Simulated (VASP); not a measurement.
# Be2S3 (P-3m1) in VASP: single point with PBE

Aim: the single point of Be2S3 with PBE.

All numbers are computed with VASP 6.6.1; they aren't measurements. Logs are shortened: lines on timing, memory, paths and dates and some standing lists are left out, and cuts for length are marked.

## Step 1: The cell of the first run

It takes space group P-3m1 (No. 164, trigonal). The conventional cell has a = 3.323 Å, b = 3.323 Å, c = 7.870 Å, α = 90.00°, β = 90.00°, γ = 120.00°. Be (site symmetry 3m) has 6 S at 2.08 to 2.58 Å within 2.7 Å. S (site symmetry 3m) has 3 Be at 2.08 Å within 2.7 Å. S (site symmetry -3m) has 6 Be at 2.58 Å and 12 S at 3.16 to 3.32 Å within 3.4 Å.

## Step 2: Single point, PBE

File INCAR:

```
SYSTEM = Be2S3
  PREC = Accurate
  ENCUT = 600
  EDIFF = 1E-6
  ISMEAR = 0
  SIGMA = 0.2
  LREAL = .False.
  LASPH = .True.
  NELM = 120
  ALGO = Normal
  ISIF = 2
  LWAVE = .False.
  LCHARG = .False.
  GGA = PE
  NBANDS = 19
  GGA_COMPAT = .False.
```

File KPOINTS:

```
regular mesh
0
Gamma
  5 5 3
  0 0 0
```

File POSCAR:

```
Be2S3
1.0
    3.3228509384      0.0000000000      0.0000000000
   -1.6614254692      2.8776733257      0.0000000000
    0.0000000000      0.0000000000      7.8696422904
Be S
2 3
Direct
    0.3333333333      0.6666666667      0.2190069826
    0.6666666667      0.3333333333      0.7809930174
    0.6666666667      0.3333333333      0.3196656016
    0.3333333333      0.6666666667      0.6803343984
    0.0000000000      0.0000000000      0.0000000000
```

Potentials or basis: VASP PAW PBE potentials, release 64 (Be, S).

Command:

```
$ cat potpaw_PBE.64/Be/POTCAR potpaw_PBE.64/S/POTCAR > POTCAR
$ mpirun -np 1 vasp_std > vasp.out
```

OUTCAR:

```text
SYSTEM = Be2S3
   PREC = Accurate
   ENCUT = 600
   EDIFF = 1E-6
   ISMEAR = 0
   LREAL = .False.
   LASPH = .True.
   NELM = 120
   ISIF = 2
   GGA = PE

 ion  position               nearest neighbor table
   1  0.333  0.667  0.219-   3 2.08   3 2.08   3 2.08   5 2.58   5 2.58   5 2.58
   2  0.667  0.333  0.781-   4 2.08   4 2.08   4 2.08   5 2.58   5 2.58   5 2.58
   3  0.667  0.333  0.320-   1 2.08   1 2.08   1 2.08
   4  0.333  0.667  0.680-   2 2.08   2 2.08   2 2.08
   5  0.000  0.000  0.000-   1 2.58   2 2.58   2 2.58   1 2.58   2 2.58   1 2.58

  LATTYP: Found a hexagonal cell.
 ALAT       =     3.3228509384
 C/A-ratio  =     2.3683404511

  Lattice vectors:

 A1 = (   3.3228509384,   0.0000000000,   0.0000000000)
 A2 = (  -1.6614254692,   2.8776733257,   0.0000000000)
 A3 = (   0.0000000000,   0.0000000000,   7.8696422904)

Analysis of symmetry for initial positions (statically):
=====================================================================
 Subroutine PRICEL returns:
 Original cell was already a primitive cell.

 Routine SETGRP: Setting up the symmetry group for a
 hexagonal supercell.

 Subroutine GETGRP returns: Found 12 space group operations
 (whereof 12 operations were pure point group operations)
 out of a pool of 24 trial point group operations.

The static configuration has the point symmetry D_3d.

Analysis of symmetry for dynamics (positions and initial velocities):
=====================================================================
 Subroutine PRICEL returns:
 Original cell was already a primitive cell.

 Routine SETGRP: Setting up the symmetry group for a
 hexagonal supercell.

 Subroutine GETGRP returns: Found 12 space group operations
 (whereof 12 operations were pure point group operations)
 out of a pool of 24 trial point group operations.

The dynamic configuration has the point symmetry D_3d.

 Subroutine INISYM returns: Found 12 space group operations
 (whereof 12 operations are pure point group operations),
 and found     1 'primitive' translations

----------------------------------------------------------------------------------------

                                     Primitive cell

  volume of cell :      75.2501

  direct lattice vectors                    reciprocal lattice vectors
     3.322850938  0.000000000  0.000000000     0.300946392  0.173751480  0.000000000
    -1.661425469  2.877673326  0.000000000     0.000000000  0.347502960  0.000000000
[... 81 lines left out ...]
   NSW    =      0    number of steps for IOM
   IBRION =     -1    ionic relax: 0-MD 1-quasi-New 2-CG
   NFREE  =      0    steps in history (QN), initial steepest desc. (CG)
   ISIF   =      2    stress and relaxation
   ISYM   =      2    0-nonsym 1-usesym 2-fastsym
   POTIM  = 0.5000    time-step for ionic-motion
   TEBEG  =    0.0;   TEEND  =   0.0 temperature during run
   PSTRESS=    0.0 pullay stress
   NELECT =      22.0000    total number of electrons
   NUPDOWN=      -1.0000    fix difference up-down
   EMIN   =  10.00;   EMAX   =-10.00  energy-range for DOS
   EFERMI =   0.00;   METHOD = LEGACY
   ISMEAR =     0;   SIGMA  =   0.20  broadening in eV -4-tet -1-fermi 0-gaus
   EFERMI_NEDOS =   21; number of points for ismear=-14 and -15
   IALGO  =     38    algorithm
   IMIX   =      4    mixing-type and parameters
     AMIX     =   0.40;   BMIX     =  1.00
     AMIX_MAG =   1.60;   BMIX_MAG =  1.00
  volume/ion in A,a.u.               =      15.05       101.56
  Fermi-wavevector in a.u.,A,eV,Ry     =   1.086542  2.053267 16.062685  1.180574
  Thomas-Fermi vector in A             =   2.222681
   LORBIT       =      0    0 simple, 1 ext, 2 COOP (PROOUT), +10 PAW based schemes
   GGA     = PE    functional components
   LHFCALC =     F    Hartree Fock is set to
   AEXX    =    0.0000 exact exchange contribution
   IVDW    =     0    specifies the selected vdW correction
   LEPSILON=     F    determine dielectric tensor
   LRPA    =     F    only Hartree local field effects (RPA)
 non-spin polarized calculation
 Gauss-broadening in eV      SIGMA  =   0.20
  energy-cutoff  :      600.00
  volume of cell :       75.25
 maximum number of plane-waves:      2534
 NGX is ok and might be reduce to    28

 number of electron      22.0000002 magnetization

 Free energy of the ion-electron system (eV)
  ---------------------------------------------------
  ext. energy  EPLUGINS =         0.00000000
  ---------------------------------------------------
  free energy    TOTEN  =       -21.05977852 eV

  energy without entropy =      -20.99268975  energy(sigma->0) =      -21.02623414

 E-fermi :   4.5501     XC(G=0):  -9.9625

 val. band max:        4.5275671045   @ k =   0.0000   0.4000   0.3333
 cond. band min:       4.6647791819   @ k =   0.0000   0.0000   0.3333
 fundamental gap:      0.1372120773
 Fermi energy:         4.5500700624

 k-point     1 :       0.0000    0.0000    0.0000
  band No.  band energies     occupation
      1      -9.7561      2.00000
      2      -8.4846      2.00000
      3      -7.7727      2.00000
      4      -0.0716      2.00000
      5       1.3010      2.00000
      6       4.1022      1.99846
[... 241 lines left out ...]
      6      -0.0927      2.00000
[... 11 lines left out ...]
     18      13.1795      0.00000
     19      14.1586      0.00000

------------------------ aborting loop because EDIFF is reached ----------------------------------------

  FORCE on cell =-STRESS in cart. coord.  units (eV):
  Direction    XX          YY          ZZ          XY          YZ          ZX
  --------------------------------------------------------------------------------------
  -------------------------------------------------------------------------------------
  Total        0.2636135      0.2636135      0.2545429      0.0000000      0.0000000     -0.0000000
  in kB        5.6126874      5.6126874      5.4195624      0.0000000      0.0000000     -0.0000000
  external PRESSURE =       5.5483124 kB  Pullay stress =       0.0000000 kB

 VOLUME and BASIS-vectors are now :
 -----------------------------------------------------------------------------
  energy-cutoff  :      600.00
  volume of cell :       75.25
      direct lattice vectors                 reciprocal lattice vectors
     3.322850938  0.000000000  0.000000000     0.300946392  0.173751480  0.000000000
    -1.661425469  2.877673326  0.000000000     0.000000000  0.347502960  0.000000000
     0.000000000  0.000000000  7.869642290     0.000000000  0.000000000  0.127070579

 POSITION                                       TOTAL-FORCE (eV/Angst)
 -----------------------------------------------------------------------------------
     -0.00000      1.91845      1.72351        -0.000000     -0.000000      0.023865
      1.66143      0.95922      6.14614        -0.000000      0.000000     -0.023865
      1.66143      0.95922      2.51565        -0.000000      0.000000     -0.048463
     -0.00000      1.91845      5.35399         0.000000     -0.000000      0.048463
      0.00000      0.00000      0.00000        -0.000000      0.000000      0.000000
 -----------------------------------------------------------------------------------
    total drift:                                0.000000     -0.000000      0.000000

  FREE ENERGIE OF THE ION-ELECTRON SYSTEM (eV)
  ---------------------------------------------------
  free  energy   TOTEN  =       -21.0597785177 eV

  energy  without entropy=      -20.9926897527  energy(sigma->0) =      -21.02623414
```

OSZICAR:

```text
N       E                     dE             d eps       ncg     rms          rms(c)
DAV:   1     0.897465216190E+02    0.89747E+02   -0.10401E+04   456   0.112E+03
DAV:   2    -0.147200008161E+02   -0.10447E+03   -0.10106E+03   597   0.196E+02
DAV:   3    -0.215266646170E+02   -0.68067E+01   -0.67077E+01   608   0.515E+01
DAV:   4    -0.216158729495E+02   -0.89208E-01   -0.89047E-01   640   0.668E+00
DAV:   5    -0.216173821076E+02   -0.15092E-02   -0.15087E-02   633   0.873E-01    0.106E+01
DAV:   6    -0.211937146136E+02    0.42367E+00   -0.18839E+00   620   0.651E+00    0.643E+00
DAV:   7    -0.211131134148E+02    0.80601E-01   -0.86213E-01   597   0.491E+00    0.416E+00
DAV:   8    -0.210612557274E+02    0.51858E-01   -0.25719E-01   596   0.322E+00    0.698E-01
DAV:   9    -0.210605587358E+02    0.69699E-03   -0.38398E-02   626   0.113E+00    0.527E-01
DAV:  10    -0.210598494222E+02    0.70931E-03   -0.40250E-03   548   0.358E-01    0.144E-01
DAV:  11    -0.210597726376E+02    0.76785E-04   -0.58380E-04   631   0.140E-01    0.562E-02
DAV:  12    -0.210597730360E+02   -0.39842E-06   -0.14812E-04   575   0.664E-02    0.234E-02
DAV:  13    -0.210597763162E+02   -0.32801E-05   -0.36205E-05   535   0.381E-02    0.204E-02
DAV:  14    -0.210597785284E+02   -0.22123E-05   -0.73128E-06   548   0.190E-02    0.264E-03
DAV:  15    -0.210597785177E+02    0.10786E-07   -0.59730E-07   404   0.531E-03
   1 F= -.21059779E+02 E0= -.21026234E+02  d E =-.670888E-01
```

It took 28 s on 1 thread of Intel Xeon 8481C, shared host; peak memory 0.21 GiB.

Results:

```
Free energy            : -21.0598 eV
Pressure               : 0.6 GPa
Largest force          : 0.048 eV/Å
Band gap on the k mesh : zero (bands 11 and 12 overlap by 0.58 eV)
```

Forces on the atoms (eV/Å):
```
Be   0.000  0.000  0.024
Be   0.000  0.000 -0.024
S    0.000  0.000 -0.048
S    0.000  0.000  0.048
S    0.000  0.000  0.000
```

Levels at points of the mesh, in eV from the Fermi level:
| k point | band 9 | band 10 | band 11 | band 12 | band 13 | band 14 |
| --- | --- | --- | --- | --- | --- | --- |
| (0.00, 0.00, 0.00) | -0.26 | 0.13 | 0.13 | 1.22 | 5.40 | 5.92 |

Caveat: the k points lie up to 0.44 Å⁻¹ apart, too coarse for converged energies and pressures of a metal; semilocal functionals underestimate gaps, and a narrow one can read as zero.

The gap in the log of VASP goes by the Fermi energy; the results here count the filled bands.